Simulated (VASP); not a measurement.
# WS2 (P6_3/mmc) in VASP: notebook

The runs below take WS2 through single point, relaxation of cell and atoms, with PBEsol.

Program: VASP 6.6.1. These are calculated values, not measurements. Logs are shortened: lines on timing, memory, paths and dates and some standing lists are left out, and cuts for length are marked.

## 1. The cell of the first run

The structure is hexagonal, space group P6_3/mmc (No. 194). Conventional cell: a = 3.146 Å, b = 3.146 Å, c = 12.696 Å, α = 90.00°, β = 90.00°, γ = 120.00°. W (site symmetry -6m2) has 6 S at 2.40 Å and 6 W at 3.15 Å within 3.2 Å. S (site symmetry 3m) has 3 W at 2.40 Å and 7 S at 3.14 to 3.15 Å within 3.2 Å.

## 2. Single point, PBEsol

INCAR reads:

```
SYSTEM = WS2
PREC = Accurate ; ENCUT = 500
EDIFF = 1E-6 ; ISMEAR = 0
SIGMA = 0.05 ; LREAL = .FALSE.
LASPH = .TRUE. ; NELM = 120
ALGO = Normal ; ISIF = 2
LWAVE = .FALSE. ; LCHARG = .TRUE.
GGA = PS ; LELF = .TRUE.
LVHAR = .TRUE. ; NBANDS = 35
GGA_COMPAT = .FALSE.
```

KPOINTS reads:

```
Automatic mesh
0
G
  8 8 2
  0 0 0
```

POSCAR reads:

```
WS2
1.0
    3.1461778152      0.0000000000      0.0000000000
   -1.5730889076      2.7246699128      0.0000000000
    0.0000000000      0.0000000000     12.6961714201
W S
2 4
Direct
    0.3333333333      0.6666666667      0.2500000000
    0.6666666667      0.3333333333      0.7500000000
    0.3333333333      0.6666666667      0.6265244958
    0.6666666667      0.3333333333      0.1265244958
    0.3333333333      0.6666666667      0.8734755042
    0.6666666667      0.3333333333      0.3734755042
```

Potentials or basis: VASP PAW PBE potentials, release 64 (W_sv, S).

Launch:

```
$ cat potpaw_PBE.64/W_sv/POTCAR potpaw_PBE.64/S/POTCAR > POTCAR
$ mpirun -np 1 vasp_std > vasp.out
```

OUTCAR:

```text
SYSTEM = WS2
   PREC = Accurate
   ENCUT = 500
   EDIFF = 1E-6
   ISMEAR = 0
   LREAL = .FALSE.
   LASPH = .TRUE.
   NELM = 120
   ISIF = 2
   GGA = PS

 ion  position               nearest neighbor table
   1  0.333  0.667  0.250-   4 2.40   6 2.40   4 2.40   6 2.40   4 2.40   6 2.40
   2  0.667  0.333  0.750-   3 2.40   5 2.40   3 2.40   5 2.40   3 2.40   5 2.40
   3  0.333  0.667  0.627-   2 2.40   2 2.40   2 2.40
   4  0.667  0.333  0.127-   1 2.40   1 2.40   1 2.40
   5  0.333  0.667  0.873-   2 2.40   2 2.40   2 2.40
   6  0.667  0.333  0.373-   1 2.40   1 2.40   1 2.40

  LATTYP: Found a hexagonal cell.
 ALAT       =     3.1461778152
 C/A-ratio  =     4.0354271646

  Lattice vectors:

 A1 = (   3.1461778152,   0.0000000000,   0.0000000000)
 A2 = (  -1.5730889076,   2.7246699128,   0.0000000000)
 A3 = (   0.0000000000,   0.0000000000,  12.6961714201)

Analysis of symmetry for initial positions (statically):
=====================================================================
 Subroutine PRICEL returns:
 Original cell was already a primitive cell.

 Routine SETGRP: Setting up the symmetry group for a
 hexagonal supercell.

 Subroutine GETGRP returns: Found 24 space group operations
 (whereof 12 operations were pure point group operations)
 out of a pool of 24 trial point group operations.

The static configuration has the point symmetry D_3d.
 The point group associated with its full space group is D_6h.

Analysis of symmetry for dynamics (positions and initial velocities):
=====================================================================
 Subroutine PRICEL returns:
 Original cell was already a primitive cell.

 Routine SETGRP: Setting up the symmetry group for a
 hexagonal supercell.

 Subroutine GETGRP returns: Found 24 space group operations
 (whereof 12 operations were pure point group operations)
 out of a pool of 24 trial point group operations.

The dynamic configuration has the point symmetry D_3d.
 The point group associated with its full space group is D_6h.

 Subroutine INISYM returns: Found 24 space group operations
 (whereof 12 operations are pure point group operations),
 and found     1 'primitive' translations

----------------------------------------------------------------------------------------

                                     Primitive cell

  volume of cell :     108.8353

  direct lattice vectors                    reciprocal lattice vectors
     3.146177815  0.000000000  0.000000000     0.317845989  0.183508467  0.000000000
    -1.573088908  2.724669913  0.000000000     0.000000000  0.367016935  0.000000000
     0.000000000  0.000000000 12.696171420     0.000000000  0.000000000  0.078763902

  length of vectors
     3.146177815  3.146177815 12.696171420     0.367016935  0.367016935  0.078763902

  position of ions in fractional coordinates (direct lattice)
     0.333333333  0.666666667  0.250000000
     0.666666667  0.333333333  0.750000000
     0.333333333  0.666666667  0.626524496
     0.666666667  0.333333333  0.126524496
     0.333333333  0.666666667  0.873475504
     0.666666667  0.333333333  0.373475504

  ion indices of the primitive-cell ions
   primitive index   ion index
                 1           1
                 2           2
                 3           3
                 4           4
                 5           5
                 6           6

----------------------------------------------------------------------------------------

 KPOINTS: Automatic mesh

Automatic generation of k-mesh.
 Grid dimensions read from file:
 generate k-points for:    8    8    2

 Generating k-lattice:

  Cartesian coordinates                     Fractional coordinates (reciprocal lattice)
     0.039730749  0.022938558  0.000000000     0.125000000 -0.000000000  0.000000000
     0.000000000  0.045877117  0.000000000     0.000000000  0.125000000  0.000000000
     0.000000000  0.000000000  0.039381951     0.000000000  0.000000000  0.500000000

  Length of vectors
     0.045877117  0.045877117  0.039381951

  Shift w.r.t. Gamma in fractional coordinates (k-lattice)
     0.000000000  0.000000000  0.000000000

 Subroutine IBZKPT returns following result:
 ===========================================

 Found     20 irreducible k-points:

 Following reciprocal coordinates:
            Coordinates               Weight
  0.000000  0.000000  0.000000      1.000000
  0.125000 -0.000000  0.000000      6.000000
  0.250000 -0.000000  0.000000      6.000000
  0.375000 -0.000000  0.000000      6.000000
  0.500000 -0.000000  0.000000      3.000000
  0.125000  0.125000  0.000000      6.000000
[... 12 lines left out ...]
  0.250000  0.250000  0.500000      6.000000
  0.375000  0.250000  0.500000      6.000000
   k-points           NKPTS =     20   k-points in BZ     NKDIM =     20   number of bands    NBANDS=     35
   number of dos      NEDOS =    301   number of ions     NIONS =      6
   total plane-waves  NPLWV =  55296
   dimension x,y,z NGX =    24 NGY =   24 NGZ =   96
   dimension x,y,z NGXF=    48 NGYF=   48 NGZF=  192
   ions per type =               2   4
   NGX,Y,Z   is equivalent  to a cutoff of  12.68, 12.68, 12.57 a.u.
   NGXF,Y,Z  is equivalent  to a cutoff of  25.36, 25.36, 25.14 a.u.
 SYSTEM =  WS2
   PREC   = accura    normal or accurate (medium, high low for compatibility)
   ISTART =      0    job   : 0-new  1-cont  2-samecut
   ICHARG =      2    charge: 1-file 2-atom 10-const
   ISPIN  =      1    spin polarized calculation?
   LNONCOLLINEAR =      F non collinear calculations
   LSORBIT =      F    spin-orbit coupling
   LASPH  =      T    aspherical Exc in radial PAW
   ENCUT  =  500.0 eV  36.75 Ry    6.06 a.u.   5.74  5.74 23.15*2*pi/ulx,y,z
   NELM   =    120;   NELMIN=  2; NELMDL= -5     # of ELM steps
   EDIFF  = 0.1E-05   stopping-criterion for ELM
   LREAL  =      F    real-space projection
   EDIFFG = 0.1E-04   stopping-criterion for IOM
   NSW    =      0    number of steps for IOM
   IBRION =     -1    ionic relax: 0-MD 1-quasi-New 2-CG
   NFREE  =      0    steps in history (QN), initial steepest desc. (CG)
   ISIF   =      2    stress and relaxation
   ISYM   =      2    0-nonsym 1-usesym 2-fastsym
   POTIM  = 0.5000    time-step for ionic-motion
   TEBEG  =    0.0;   TEEND  =   0.0 temperature during run
   PSTRESS=    0.0 pullay stress
   NELECT =      52.0000    total number of electrons
   NUPDOWN=      -1.0000    fix difference up-down
   EMIN   =  10.00;   EMAX   =-10.00  energy-range for DOS
   EFERMI =   0.00;   METHOD = LEGACY
   ISMEAR =     0;   SIGMA  =   0.05  broadening in eV -4-tet -1-fermi 0-gaus
   EFERMI_NEDOS =   21; number of points for ismear=-14 and -15
   IALGO  =     38    algorithm
   IMIX   =      4    mixing-type and parameters
     AMIX     =   0.40;   BMIX     =  1.00
     AMIX_MAG =   1.60;   BMIX_MAG =  1.00
  volume/ion in A,a.u.               =      18.14       122.41
  Fermi-wavevector in a.u.,A,eV,Ry     =   1.279831  2.418530 22.285900  1.637967
  Thomas-Fermi vector in A             =   2.412294
   LORBIT       =      0    0 simple, 1 ext, 2 COOP (PROOUT), +10 PAW based schemes
   GGA     = PS    functional components
   LHFCALC =     F    Hartree Fock is set to
   AEXX    =    0.0000 exact exchange contribution
   IVDW    =     0    specifies the selected vdW correction
   LEPSILON=     F    determine dielectric tensor
   LRPA    =     F    only Hartree local field effects (RPA)
 non-spin polarized calculation
 Gauss-broadening in eV      SIGMA  =   0.05
  energy-cutoff  :      500.00
  volume of cell :      108.84
 maximum number of plane-waves:      2796
 NGX is ok and might be reduce to    24
   NGX = 11   NGY = 11   NGZ = 47

 number of electron      51.9999990 magnetization

 Free energy of the ion-electron system (eV)
  ---------------------------------------------------
  ext. energy  EPLUGINS =         0.00000000
  ---------------------------------------------------
  free energy    TOTEN  =       -50.55312012 eV

  energy without entropy =      -50.55312012  energy(sigma->0) =      -50.55312012

 E-fermi :   7.3222     XC(G=0): -10.9417

 val. band max:        6.9646854386   @ k =   0.0000   0.0000   0.0000
 cond. band min:       8.2340967170   @ k =   0.2500   0.1250   0.0000
 fundamental gap:      1.2694112784
 Fermi energy:         7.3221943429

 k-point     1 :       0.0000    0.0000    0.0000
  band No.  band energies     occupation
      1     -67.4564      2.00000
      2     -67.4563      2.00000
      3     -31.7341      2.00000
      4     -31.7341      2.00000
      5     -31.5403      2.00000
      6     -31.5403      2.00000
[... 27 lines left out ...]
     34       9.6657      0.00000
     35      11.8198      0.00000

 k-point     2 :       0.1250   -0.0000    0.0000
  band No.  band energies     occupation
      1     -67.4534      2.00000
      2     -67.4534      2.00000
      3     -31.7238      2.00000
      4     -31.7238      2.00000
      5     -31.5973      2.00000
      6     -31.5972      2.00000
[... 27 lines left out ...]
     34       9.9231      0.00000
     35      12.9111      0.00000

 k-point     3 :       0.2500   -0.0000    0.0000
  band No.  band energies     occupation
      1     -67.4464      2.00000
      2     -67.4463      2.00000
      3     -31.7325      2.00000
      4     -31.7325      2.00000
      5     -31.6988      2.00000
      6     -31.6988      2.00000
[... 27 lines left out ...]
     34      10.7709      0.00000
     35      13.7681      0.00000
[... 571 lines left out ...]
 k-point    19 :       0.2500    0.2500    0.5000
  band No.  band energies     occupation
      1     -67.4364      2.00000
      2     -67.4364      2.00000
      3     -31.8491      2.00000
      4     -31.8491      2.00000
      5     -31.7018      2.00000
      6     -31.7018      2.00000
[... 27 lines left out ...]
     34      11.7007      0.00000
     35      13.4361      0.00000

 k-point    20 :       0.3750    0.2500    0.5000
  band No.  band energies     occupation
      1     -67.4343      2.00000
      2     -67.4343      2.00000
      3     -31.8534      2.00000
      4     -31.8534      2.00000
      5     -31.7458      2.00000
      6     -31.7458      2.00000
[... 27 lines left out ...]
     34      11.8504      0.00000
     35      12.9923      0.00000

------------------------ aborting loop because EDIFF is reached ----------------------------------------

  FORCE on cell =-STRESS in cart. coord.  units (eV):
  Direction    XX          YY          ZZ          XY          YZ          ZX
  --------------------------------------------------------------------------------------
  -------------------------------------------------------------------------------------
  Total        0.0632580      0.0632580      0.0857916      0.0000000      0.0000000      0.0000000
  in kB        0.9312275      0.9312275      1.2629482      0.0000000      0.0000000      0.0000000
  external PRESSURE =       1.0418010 kB  Pullay stress =       0.0000000 kB

 VOLUME and BASIS-vectors are now :
 -----------------------------------------------------------------------------
  energy-cutoff  :      500.00
  volume of cell :      108.84
      direct lattice vectors                 reciprocal lattice vectors
     3.146177815  0.000000000  0.000000000     0.317845989  0.183508467  0.000000000
    -1.573088908  2.724669913  0.000000000     0.000000000  0.367016935  0.000000000
     0.000000000  0.000000000 12.696171420     0.000000000  0.000000000  0.078763902

 POSITION                                       TOTAL-FORCE (eV/Angst)
 -----------------------------------------------------------------------------------
     -0.00000      1.81645      3.17404        -0.000000     -0.000000      0.000000
      1.57309      0.90822      9.52213        -0.000000      0.000000      0.000000
     -0.00000      1.81645      7.95446         0.000000     -0.000000     -0.019102
      1.57309      0.90822      1.60638         0.000000      0.000000     -0.019102
     -0.00000      1.81645     11.08979        -0.000000     -0.000000      0.019102
      1.57309      0.90822      4.74171         0.000000     -0.000000      0.019102
 -----------------------------------------------------------------------------------
    total drift:                               -0.000000      0.000000     -0.000000

  FREE ENERGIE OF THE ION-ELECTRON SYSTEM (eV)
  ---------------------------------------------------
  free  energy   TOTEN  =       -50.5531201165 eV

  energy  without entropy=      -50.5531201165  energy(sigma->0) =      -50.55312012
```

Run time: 71 s. Hardware: 1 thread of Intel Xeon 8481C, shared host; peak memory 0.25 GiB.

What came out:

```yaml
Free_energy: -50.5531 eV
Pressure: 0.1 GPa
Largest_force: 0.019 eV/Å
Band_gap_on_the_k_mesh: 1.27 eV (least direct gap 2.32 eV)
```

Forces in eV/Å, atoms in the order of the input:
```
W    0.000  0.000  0.000
W    0.000  0.000  0.000
S    0.000  0.000 -0.019
S    0.000  0.000 -0.019
S    0.000  0.000  0.019
S    0.000  0.000  0.019
```

Levels at points of the mesh, in eV from the valence-band top:
| k point | band 24 | band 25 | band 26 | band 27 | band 28 | band 29 |
| --- | --- | --- | --- | --- | --- | --- |
| (0.00, 0.00, 0.00) | -1.64 | -1.12 | 0.00 | 2.46 | 2.46 | 2.47 |
| (0.50, 0.00, 0.00) | -1.64 | -1.57 | -1.45 | 2.47 | 2.51 | 2.75 |
| (0.00, 0.00, 0.50) | -2.09 | -0.33 | -0.33 | 2.46 | 2.46 | 2.46 |
| (0.50, 0.00, 0.50) | -1.71 | -1.50 | -1.50 | 2.49 | 2.49 | 2.91 |

Caveat: the PAW data sets were made with another functional, which shifts forces and pressure a little; spin-orbit coupling is left out, which moves the levels of the heavy elements; this functional lacks dispersion, which binds layers or chains, so the pressure and a relaxed spacing across them are unreliable. A k mesh can miss the band edges.

## 3. Relaxation of cell and atoms, PBEsol

This run uses another cell than the first one, of 18.24 Å³/atom.

INCAR reads:

```
PREC     = Accurate       # precision mode
ENCUT    = 500            # plane-wave cutoff, eV
EDIFF    = 1E-7           # SCF threshold, eV
ISMEAR   = 0              # smearing method
SIGMA    = 0.05           # smearing width, eV
LREAL    = F              # projectors in reciprocal space
LASPH    = T              # aspherical terms in the spheres
NELM     = 120            # most SCF steps
ALGO     = Normal         # electronic algorithm
ISIF     = 3              # what is computed and relaxed
LWAVE    = F              # write WAVECAR
LCHARG   = F              # write CHGCAR
GGA      = PS             # functional
IBRION   = 2              # ionic algorithm
NSW      = 80             # ionic steps
EDIFFG   = -0.02          # ionic threshold
GGA_COMPAT= F            
NELMIN   = 4
```

KPOINTS reads:

```
regular mesh
0
Gamma
  8 8 2
```

POSCAR reads:

```
WS2
1.0
    3.1800000000      0.0000000000      0.0000000000
   -1.5900000000      2.7539607800      0.0000000000
    0.0000000000      0.0000000000     12.5000000000
W S
2 4
Direct
    0.3333333345      0.6666666691      0.2500000000
    0.6666666673      0.3333333345      0.7500000000
    0.3333333345      0.6666666691      0.6250000000
    0.6666666673      0.3333333345      0.1250000000
    0.3333333345      0.6666666691      0.8750000000
    0.6666666673      0.3333333345      0.3750000000
```

Potentials or basis: VASP PAW PBE potentials, release 64 (W_sv, S).

Launch:

```
$ cat potpaw_PBE.64/W_sv/POTCAR potpaw_PBE.64/S/POTCAR > POTCAR
$ mpirun -np 1 vasp_std > vasp.out
```

Wall time 3.4 min (1 thread of Intel Xeon 8481C, shared host); peak memory 0.26 GiB.

It converged, with:

```
Free energy                           : -50.5529 eV
Relaxed volume                        : 17.92 Å³/atom
Relaxed cell                          : a = 3.147 Å, b = 3.147 Å, c = 12.539 Å, α = 90.00°, β = 90.00°, γ = 120.00°
Space group after relaxing (to 0.1 Å) : P6_3/mmc (No. 194)
Energy gained by relaxing             : 3.9 meV/atom
Ionic steps                           : 5
Pressure after relaxing               : 0.0 GPa
Largest force after relaxing          : 0.018 eV/Å
Band gap on the k mesh                : 1.20 eV (least direct gap 2.31 eV)
```

Forces in eV/Å, atoms in the order of the input:
```
W    0.000  0.000  0.000
W    0.000  0.000  0.000
S    0.000  0.000  0.018
S    0.000  0.000  0.018
S    0.000  0.000 -0.018
S    0.000  0.000 -0.018
```

Stress tensor (GPa, compression positive):
```
-0.02  0.00  0.00
 0.00 -0.02  0.00
 0.00  0.00  0.06
```

The path:
```
step  energy change (eV)  largest force (eV/Å)  pressure (GPa)  volume (Å³)
   1              0.0000                0.1322           -2.61       109.47
   2              0.0307                0.6330            5.45       104.82
   3             -0.0186                0.1475            0.28       107.67
   4             -0.0229                0.0787           -0.08       107.46
   5             -0.0236                0.0183            0.01       107.52
```

Final structure:
```cif
data_structure
_symmetry_space_group_name_H-M 'P 1'
_symmetry_Int_Tables_number 1
_cell_length_a 3.1466
_cell_length_b 3.1466
_cell_length_c 12.5389
_cell_angle_alpha 90.000
_cell_angle_beta 90.000
_cell_angle_gamma 120.000
_cell_volume 107.52
loop_
_atom_site_label
_atom_site_type_symbol
_atom_site_fract_x
_atom_site_fract_y
_atom_site_fract_z
_atom_site_occupancy
W1 W 0.33333 0.66667 0.25000 1
W2 W 0.66667 0.33333 0.75000 1
S1 S 0.33333 0.66667 0.62488 1
S2 S 0.66667 0.33333 0.12488 1
S3 S 0.33333 0.66667 0.87512 1
S4 S 0.66667 0.33333 0.37512 1
```

Levels at points of the mesh, in eV from the valence-band top:
```tsv
k point	band 24	band 25	band 26	band 27	band 28	band 29
(0.00, 0.00, 0.00)	-1.59	-1.18	0.00	2.41	2.41	2.42
(0.50, 0.00, 0.00)	-1.67	-1.63	-1.48	2.43	2.46	2.69
(0.00, 0.00, 0.50)	-2.13	-0.33	-0.33	2.41	2.41	2.41
(0.50, 0.00, 0.50)	-1.76	-1.55	-1.55	2.44	2.44	2.86
```

Caveat: the PAW data sets were made with another functional, which shifts forces and pressure a little; spin-orbit coupling is left out, which moves the levels of the heavy elements; this functional lacks dispersion, which binds layers or chains, so the pressure and a relaxed spacing across them are unreliable. A k mesh can miss the band edges.
